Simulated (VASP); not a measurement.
Crystal: TaNb2N3.

```xyz
6
Lattice="5.1478 0.0000 0.0000 -2.5739 4.4582 0.0000 0.0000 0.0000 3.2291" Properties=species:S:1:pos:R:3 pbc="T T T"
Ta    0.0000    0.0000    0.0000
Nb    0.0000    2.9721    0.0000
Nb    2.5739    1.4861    0.0000
N     2.5739    0.0000    1.6146
N     1.2870    2.2291    1.6146
N    -1.2870    2.2291    1.6146
```

The cell was generated, and may not be a known phase.

```yaml
Program: VASP 6.6.1
Task: relaxation of cell and atoms
Functional: PBE
Potentials_or_basis: VASP PAW PBE potentials, release 64 (Ta_pv, Nb_sv, N)
Cutoff: 600 eV
k_mesh: 6 × 6 × 6
Occupations: gaussian, width 0.1 eV
Spin: no spin polarisation
```

At the start: pressure -7.1 GPa; volume 12.35 Å³/atom.

Where does the relaxation end?

Over 8 steps the energy falls by 279.8 meV/atom and the volume is 12.20 Å³/atom (-1.2 %); space group P6/mmm (No. 191, to 0.1 Å) before and after.

Step by step:
| step | energy change (eV) | largest force (eV/Å) | pressure (GPa) | volume (Å³) |
| --- | --- | --- | --- | --- |
| 1 | 0.0000 | 0.0000 | -7.06 | 74.11 |
| 2 | -0.9801 | 0.0000 | 29.38 | 67.33 |
| 3 | -1.5166 | 0.0000 | 11.86 | 69.78 |
| 4 | -1.5088 | 0.0000 | -10.89 | 77.29 |
| 5 | -1.6779 | 0.0000 | -0.65 | 73.39 |
| 6 | -1.6779 | 0.0000 | -0.43 | 73.31 |
| 7 | -1.6783 | 0.0000 | 0.39 | 73.16 |
| 8 | -1.6787 | 0.0000 | 0.05 | 73.22 |

Final structure:
```xyz
6
Lattice="5.4381 0.0000 0.0000 -2.7191 4.7096 0.0000 0.0000 0.0000 2.8590" Properties=species:S:1:pos:R:3 pbc="T T T"
Ta    0.0000    0.0000    0.0000
Nb    0.0000    3.1397    0.0000
Nb    2.7191    1.5699    0.0000
N     2.7191    0.0000    1.4295
N     1.3595    2.3548    1.4295
N    -1.3595    2.3548    1.4295
```

Cost: the PBE cell relaxation behind this (6 atoms in its input) took 7.4 min on one MPI rank of Intel Xeon 6975P-C (Granite Rapids). Launch command: `mpirun -np 1 vasp_std > vasp.out`. The host was shared, so the time is rough.
